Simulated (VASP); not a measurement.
# As (R-3m) in VASP: further runs

The runs below take As through single point, with PBEsol-based screened hybrid with 25 % exact exchange, PBE-based screened hybrid with 25 % exact exchange, r2SCAN0, PBE0.

All numbers are computed with VASP 6.6.1; they aren't measurements. Logs are shortened: lines on timing, memory, paths and dates and some standing lists are left out, and cuts for length are marked.

**1. The cell of the first run**

The structure is trigonal, space group R-3m (No. 166). The conventional cell has a = 3.766 Å, b = 3.766 Å, c = 10.148 Å, α = 90.00°, β = 90.00°, γ = 120.00°. As (site symmetry 3m) has 6 As at 2.50 to 3.06 Å within 3.3 Å.

**2. Single point, PBEsol-based screened hybrid with 25 % exact exchange**

The input, POSCAR:

```
As
1.0
    1.8828740752      1.0870778542      3.3826667727
   -1.8828740752      1.0870778542      3.3826667727
    0.0000000000     -2.1741557084      3.3826667727
As
2
Direct
    0.2273330899      0.2273330899      0.2273330899
    0.7726669101      0.7726669101      0.7726669101
```

The input, INCAR.step1:

```
PREC = Accurate ; ENCUT = 520
EDIFF = 1E-5 ; ISMEAR = -1
SIGMA = 0.05 ; LREAL = F
LASPH = T ; NELM = 80
ALGO = Normal ; ISIF = 2
LWAVE = T ; LCHARG = F
GGA = PE ; NBANDS = 12
```

The input, INCAR.step2:

```
PREC = Accurate ; ENCUT = 520
EDIFF = 1E-7 ; ISMEAR = -1
SIGMA = 0.05 ; LREAL = F
LASPH = T ; NELM = 80
ALGO = Normal ; ISIF = 2
LWAVE = F ; LCHARG = F
GGA = PS ; LHFCALC = T
AEXX = 0.25 ; HFSCREEN = 0.207
PRECFOCK = Normal ; ISTART = 1
NBANDS = 12
```

The input, KPOINTS:

```
regular mesh
0
Gamma
  5 5 5
```

Potentials or basis: VASP PAW PBE potentials, release 64 (As).

Run with:

```bash
$ cat potpaw_PBE.64/As/POTCAR > POTCAR
$ cp INCAR.step1 INCAR
$ mpirun -np 1 vasp_std > vasp.out
$ cp INCAR.step2 INCAR
$ mpirun -np 1 vasp_std > vasp.out
```

OUTCAR:

```text
PREC = Accurate
   ENCUT = 520
   EDIFF = 1E-7
   ISMEAR = -1
   LREAL = F
   LASPH = T
   NELM = 80
   ISIF = 2
   GGA = PS
   LHFCALC = T
   AEXX = 0.25
   HFSCREEN = 0.207
   PRECFOCK = Normal
   ISTART = 1

 ion  position               nearest neighbor table
   1  0.227  0.227  0.227-   2 2.50   2 2.50   2 2.50
   2  0.773  0.773  0.773-   1 2.50   1 2.50   1 2.50

  LATTYP: Found a trigonal (rhomboedric) cell.
 ALAT       =     4.0211176978
 COS(alpha) =     0.5614905296

  Lattice vectors:

 A1 = (   1.8828740752,   1.0870778542,   3.3826667727)
 A2 = (  -1.8828740752,   1.0870778542,   3.3826667727)
 A3 = (   0.0000000000,  -2.1741557084,   3.3826667727)

Analysis of symmetry for initial positions (statically):
=====================================================================
 Subroutine PRICEL returns:
 Original cell was already a primitive cell.

 Routine SETGRP: Setting up the symmetry group for a
 trigonal (rhombohedral) supercell.

 Subroutine GETGRP returns: Found 12 space group operations
 (whereof 12 operations were pure point group operations)
 out of a pool of 12 trial point group operations.

The static configuration has the point symmetry D_3d.

Analysis of symmetry for dynamics (positions and initial velocities):
=====================================================================
 Subroutine PRICEL returns:
 Original cell was already a primitive cell.

 Routine SETGRP: Setting up the symmetry group for a
 trigonal (rhombohedral) supercell.

 Subroutine GETGRP returns: Found 12 space group operations
 (whereof 12 operations were pure point group operations)
 out of a pool of 12 trial point group operations.

The dynamic configuration has the point symmetry D_3d.

 Subroutine INISYM returns: Found 12 space group operations
 (whereof 12 operations are pure point group operations),
 and found     1 'primitive' translations

----------------------------------------------------------------------------------------

                                     Primitive cell

  volume of cell :      41.5425

  direct lattice vectors                    reciprocal lattice vectors
     1.882874075  1.087077854  3.382666773     0.265551481  0.153316219  0.098541581
    -1.882874075  1.087077854  3.382666773    -0.265551481  0.153316219  0.098541581
     0.000000000 -2.174155708  3.382666773     0.000000000 -0.306632439  0.098541581

  length of vectors
     4.021117698  4.021117698  4.021117698     0.322077468  0.322077468  0.322077468

  position of ions in fractional coordinates (direct lattice)
     0.227333090  0.227333090  0.227333090
     0.772666910  0.772666910  0.772666910

  ion indices of the primitive-cell ions
   primitive index   ion index
                 1           1
                 2           2

----------------------------------------------------------------------------------------

 KPOINTS: regular mesh

Automatic generation of k-mesh.
 Grid dimensions read from file:
 generate k-points for:    5    5    5

 Generating k-lattice:

  Cartesian coordinates                     Fractional coordinates (reciprocal lattice)
     0.053110296  0.030663244  0.019708316     0.200000000  0.000000000 -0.000000000
    -0.053110296  0.030663244  0.019708316     0.000000000  0.200000000 -0.000000000
     0.000000000 -0.061326488  0.019708316    -0.000000000 -0.000000000  0.200000000

  Length of vectors
     0.064415494  0.064415494  0.064415494

  Shift w.r.t. Gamma in fractional coordinates (k-lattice)
     0.000000000  0.000000000  0.000000000

 Subroutine IBZKPT returns following result:
 ===========================================

 Found     19 irreducible k-points:

 Following reciprocal coordinates:
            Coordinates               Weight
  0.000000  0.000000  0.000000      1.000000
  0.200000  0.000000  0.000000      6.000000
  0.400000  0.000000 -0.000000      6.000000
  0.200000  0.200000  0.000000      6.000000
  0.400000  0.200000 -0.000000     12.000000
 -0.400000  0.200000  0.000000     12.000000
[... 11 lines left out ...]
  0.400000  0.400000  0.400000      2.000000
 -0.400000  0.400000  0.400000      6.000000
   k-points           NKPTS =     19   k-points in BZ     NKDIM =    125   number of bands    NBANDS=     12
   number of dos      NEDOS =    301   number of ions     NIONS =      2
   total plane-waves  NPLWV =  27000
   dimension x,y,z NGX =    30 NGY =   30 NGZ =   30
   dimension x,y,z NGXF=    60 NGYF=   60 NGZF=   60
   ions per type =               2
   NGX,Y,Z   is equivalent  to a cutoff of  12.40, 12.40, 12.40 a.u.
   NGXF,Y,Z  is equivalent  to a cutoff of  24.81, 24.81, 24.81 a.u.
 SYSTEM =  unknown system
   PREC   = accura    normal or accurate (medium, high low for compatibility)
   ISTART =      1    job   : 0-new  1-cont  2-samecut
   ICHARG =      0    charge: 1-file 2-atom 10-const
   ISPIN  =      1    spin polarized calculation?
   LNONCOLLINEAR =      F non collinear calculations
   LSORBIT =      F    spin-orbit coupling
   LASPH  =      T    aspherical Exc in radial PAW
   ENCUT  =  520.0 eV  38.22 Ry    6.18 a.u.   7.48  7.48  7.48*2*pi/ulx,y,z
   NELM   =     80;   NELMIN=  2; NELMDL=  0     # of ELM steps
   EDIFF  = 0.1E-06   stopping-criterion for ELM
   LREAL  =      F    real-space projection
   EDIFFG = 0.1E-05   stopping-criterion for IOM
   NSW    =      0    number of steps for IOM
   IBRION =     -1    ionic relax: 0-MD 1-quasi-New 2-CG
   NFREE  =      0    steps in history (QN), initial steepest desc. (CG)
   ISIF   =      2    stress and relaxation
   ISYM   =      3    0-nonsym 1-usesym 2-fastsym
   POTIM  = 0.5000    time-step for ionic-motion
   TEBEG  =    0.0;   TEEND  =   0.0 temperature during run
   PSTRESS=    0.0 pullay stress
   NELECT =      10.0000    total number of electrons
   NUPDOWN=      -1.0000    fix difference up-down
   EMIN   =  10.00;   EMAX   =-10.00  energy-range for DOS
   EFERMI =   0.00;   METHOD = LEGACY
   ISMEAR =    -1;   SIGMA  =   0.05  broadening in eV -4-tet -1-fermi 0-gaus
   EFERMI_NEDOS =   21; number of points for ismear=-14 and -15
   IALGO  =     38    algorithm
   IMIX   =      1    mixing-type and parameters
     AMIX     =   0.40;   BMIX     =  1.00
     AMIX_MAG =   1.60;   BMIX_MAG =  1.00
  volume/ion in A,a.u.               =      20.77       140.17
  Fermi-wavevector in a.u.,A,eV,Ry     =   1.018382  1.924463 14.110627  1.037102
  Thomas-Fermi vector in A             =   2.151836
   LORBIT       =      0    0 simple, 1 ext, 2 COOP (PROOUT), +10 PAW based schemes
   GGA     = PS    functional components
   LHFCALC =     T    Hartree Fock is set to
   PRECFOCK=normal    Normal, Fast or Accurate (Low or Medium for compatibility)
   ENCUT4O =  -1.0   cutoff for four orbital integrals eV
   NKREDX  =     1    reduce k-point grid by
   NKREDY  =     1    reduce k-point grid by
   NKREDZ  =     1    reduce k-point grid by
   AEXX    =    0.2500 exact exchange contribution
   HFSCREEN=    0.2070 screening length (either q_TF or 0.3 A-1)
   HFSCREENC=   0.2070 screening length for correlation (either q_TF or 0.3 A-1)
   ENCUTFOCK=  -1.0 apply spherical cutoff to Coloumb kernel
   IVDW    =     0    specifies the selected vdW correction
   LEPSILON=     F    determine dielectric tensor
   LRPA    =     F    only Hartree local field effects (RPA)
 non-spin polarized calculation
  energy-cutoff  :      520.00
  volume of cell :       41.54
 maximum number of plane-waves:      1125
 NGX is ok and might be reduce to    30

 number of electron      10.0000000 magnetization

 Free energy of the ion-electron system (eV)
  ---------------------------------------------------
  ext. energy  EPLUGINS =         0.00000000
  ---------------------------------------------------
  free energy    TOTEN  =       -11.83180064 eV

  energy without entropy =      -11.83064140  energy(sigma->0) =      -11.83122102

 E-fermi :   5.8403     XC(G=0):  -8.5009

 val. band max:        5.6592326035   @ k =   0.4000   0.2000   0.2000
 cond. band min:       6.0213723476   @ k =   0.4000   0.0000  -0.0000
 fundamental gap:      0.3621397441
 Fermi energy:         5.8402985864

 k-point     1 :       0.0000    0.0000    0.0000
  band No.  band energies     occupation
      1     -11.4501      2.00000
      2      -0.4173      2.00000
      3       2.8741      2.00000
      4       3.0532      2.00000
      5       3.0532      2.00000
      6       7.7457      0.00000
      7       9.1538      0.00000
      8       9.1538      0.00000
      9      12.8095      0.00000
     10      12.8095      0.00000
     11      13.4626      0.00000
     12      14.9005      0.00000

 k-point     2 :       0.2000    0.0000    0.0000
  band No.  band energies     occupation
      1     -10.8495      2.00000
      2      -2.6195      2.00000
      3       2.6578      2.00000
      4       2.7437      2.00000
      5       3.8077      2.00000
      6       7.6251      0.00000
      7       8.3558      0.00000
      8       8.4505      0.00000
      9      11.7611      0.00000
     10      12.6332      0.00000
     11      13.1168      0.00000
     12      17.8810      0.00000

 k-point     3 :       0.4000    0.0000   -0.0000
  band No.  band energies     occupation
      1      -9.1294      2.00000
      2      -6.0019      2.00000
      3       2.3587      2.00000
      4       2.5795      2.00000
      5       4.7702      2.00000
      6       6.0214      0.05209
      7       6.6154      0.00000
      8       7.2654      0.00000
      9      14.1381      0.00000
     10      15.4535      0.00000
     11      16.3546      0.00000
     12      18.1500      0.00000

 k-point     4 :       0.2000    0.2000    0.0000
  band No.  band energies     occupation
      1     -10.7126      2.00000
      2      -2.5218      2.00000
      3       1.3858      2.00000
      4       1.9853      2.00000
      5       4.1980      2.00000
      6       7.5065      0.00000
      7       8.2462      0.00000
      8      10.2437      0.00000
      9      11.8221      0.00000
     10      13.9332      0.00000
     11      14.2098      0.00000
     12      16.3070      0.00000

 k-point     5 :       0.4000    0.2000   -0.0000
  band No.  band energies     occupation
      1      -9.4410      2.00000
      2      -4.7797      2.00000
      3       0.4486      2.00000
      4       1.3951      2.00000
      5       2.9246      2.00000
      6       8.8783      0.00000
      7       9.0417      0.00000
      8       9.5901      0.00000
      9      11.0450      0.00000
     10      16.2488      0.00000
     11      17.2290      0.00000
     12      18.0925      0.00000
[... 153 lines left out ...]
      1      -7.9118      2.00000
      2      -6.2427      2.00000
      3      -0.9838      2.00000
      4       0.0303      2.00000
      5       3.5343      2.00000
      6       7.3670      0.00000
      7      10.2990      0.00000
      8      11.5464      0.00000
      9      13.2153      0.00000
     10      14.7124      0.00000
     11      17.7187      0.00000
     12      18.9509      0.00000

 k-point    17 :      -0.4000   -0.4000    0.2000
  band No.  band energies     occupation
      1      -8.2050      2.00000
      2      -5.6263      2.00000
      3      -1.7150      2.00000
      4       0.9817      2.00000
      5       1.8290      2.00000
      6       8.1544      0.00000
      7      10.5118      0.00000
      8      12.4947      0.00000
      9      13.6591      0.00000
     10      16.4079      0.00000
     11      17.7935      0.00000
     12      19.3928      0.00000

 k-point    18 :       0.4000    0.4000    0.4000
  band No.  band energies     occupation
      1     -10.0059      2.00000
      2      -5.3482      2.00000
      3       3.3055      2.00000
      4       3.3055      2.00000
      5       4.9420      2.00000
      6       6.5632      0.00000
      7       6.5632      0.00000
      8       7.6245      0.00000
      9      13.9385      0.00000
     10      15.8730      0.00000
     11      15.8730      0.00000
     12      19.1089      0.00000

 k-point    19 :      -0.4000    0.4000    0.4000
  band No.  band energies     occupation
      1      -9.2784      2.00000
      2      -5.5470      2.00000
      3      -0.1405      2.00000
      4       2.3103      2.00000
      5       4.0829      2.00000
      6       7.8552      0.00000
      7       8.0424      0.00000
      8      10.8034      0.00000
      9      13.5371      0.00000
     10      15.5517      0.00000
     11      15.7067      0.00000
     12      18.8903      0.00000

------------------------ aborting loop because EDIFF is reached ----------------------------------------

  FORCE on cell =-STRESS in cart. coord.  units (eV):
  Direction    XX          YY          ZZ          XY          YZ          ZX
  --------------------------------------------------------------------------------------
  -------------------------------------------------------------------------------------
  Total       -0.0526417     -0.0526417     -0.0452007      0.0000000      0.0000000      0.0000000
  in kB       -2.0302414     -2.0302414     -1.7432641      0.0000000      0.0000000      0.0000000
  external PRESSURE =      -1.9345823 kB  Pullay stress =       0.0000000 kB

 VOLUME and BASIS-vectors are now :
 -----------------------------------------------------------------------------
  energy-cutoff  :      520.00
  volume of cell :       41.54
      direct lattice vectors                 reciprocal lattice vectors
     1.882874075  1.087077854  3.382666773     0.265551481  0.153316219  0.098541581
    -1.882874075  1.087077854  3.382666773    -0.265551481  0.153316219  0.098541581
     0.000000000 -2.174155708  3.382666773     0.000000000 -0.306632439  0.098541581

 POSITION                                       TOTAL-FORCE (eV/Angst)
 -----------------------------------------------------------------------------------
      0.00000      0.00000      2.30698         0.000000      0.000000      0.003727
      0.00000      0.00000      7.84102         0.000000     -0.000000     -0.003727
 -----------------------------------------------------------------------------------
    total drift:                                0.000000     -0.000000     -0.000000

  FREE ENERGIE OF THE ION-ELECTRON SYSTEM (eV)
  ---------------------------------------------------
  free  energy   TOTEN  =       -11.8318006418 eV

  energy  without entropy=      -11.8306414030  energy(sigma->0) =      -11.83122102
```

It took 20 min on 1 thread of Intel Xeon Platinum 8259CL at 2.50GHz (Skylake/Cascade Lake), shared host; peak memory 0.27 GiB.

What came out:

| Property | Result |
| --- | --- |
| Free energy | -11.8318 eV |
| Pressure | -0.2 GPa |
| Largest force | 0.004 eV/Å |

Forces in eV/Å, atoms in the order of the input:
```
As   0.000  0.000  0.004
As   0.000  0.000 -0.004
```

Caveat: the PAW data sets were made with another functional, which shifts forces and pressure a little.

**3. Single point, PBE-based screened hybrid with 25 % exact exchange**

This run uses another cell than the first one, of 21.53 Å³/atom.

The input, POSCAR:

```
As
1.0
    1.8807968987      1.0858785957      3.5140619945
   -1.8807968987      1.0858785957      3.5140619945
    0.0000000000     -2.1717571915      3.5140619945
As
2
Direct
    0.2260000000      0.2260000000      0.2260000000
    0.7740000000      0.7740000000      0.7740000000
```

The input, INCAR.step1:

```
SYSTEM = As
ALGO     = Normal         ! electronic algorithm
EDIFF    = 1E-5           ! SCF threshold, eV
ENCUT    = 520            ! plane-wave cutoff, eV
GGA      = PE             ! functional
ISIF     = 2              ! what is computed and relaxed
ISMEAR   = -1             ! smearing method
LASPH    = .TRUE.         ! aspherical terms in the spheres
LREAL    = .FALSE.        ! projectors in reciprocal space
LWAVE    = .TRUE.         ! write WAVECAR
NBANDS   = 12             ! bands
NELM     = 100            ! most SCF steps
PREC     = Accurate       ! precision mode
SIGMA    = 0.05           ! smearing width, eV
```

The input, INCAR.step2:

```
SYSTEM = As
AEXX     = 0.25           ! exact-exchange fraction
ALGO     = Normal         ! electronic algorithm
EDIFF    = 1E-6           ! SCF threshold, eV
ENCUT    = 520            ! plane-wave cutoff, eV
GGA      = PE             ! functional
HFSCREEN = 0.3            ! screening, 1/A
ISIF     = 2              ! what is computed and relaxed
ISMEAR   = -1             ! smearing method
ISTART   = 1            
LASPH    = .TRUE.         ! aspherical terms in the spheres
LCHARG   = .TRUE.         ! write CHGCAR
LELF     = .TRUE.         ! ELF
LHFCALC  = .TRUE.         ! exact exchange
LREAL    = .FALSE.        ! projectors in reciprocal space
LVHAR    = .TRUE.       
LWAVE    = .FALSE.        ! write WAVECAR
NBANDS   = 12             ! bands
NELM     = 100            ! most SCF steps
PREC     = Accurate       ! precision mode
PRECFOCK = Normal       
SIGMA    = 0.05           ! smearing width, eV
```

The input, KPOINTS:

```
k-points
0
G
  5 5 5
  0 0 0
```

Potentials or basis: VASP PAW PBE potentials, release 64 (As).

Run with:

```bash
$ cat potpaw_PBE.64/As/POTCAR > POTCAR
$ cp INCAR.step1 INCAR
$ mpirun -np 1 vasp_std > vasp.out
$ cp INCAR.step2 INCAR
$ mpirun -np 1 vasp_std > vasp.out
```

Run time: 19 min. Hardware: 1 thread of Intel Xeon Platinum 8259CL at 2.50GHz (Skylake/Cascade Lake), shared host; peak memory 0.28 GiB.

The run converged. Its results:

* Free energy: -10.8583 eV
* Pressure: 0.6 GPa

Stress tensor (GPa, compression positive):
```
 1.00  0.00  0.00
 0.00  1.00  0.00
 0.00  0.00 -0.13
```

Levels at points of the mesh, in eV from the Fermi level:
```csv
k point,band 3,band 4,band 5,band 6,band 7,band 8
"(0.00, 0.00, 0.00)",-3.04,-2.57,-2.57,1.64,3.05,3.05
```

Caveat: the PAW data sets were made with another functional, which shifts forces and pressure a little.

(Continued in part 2 of 2.)
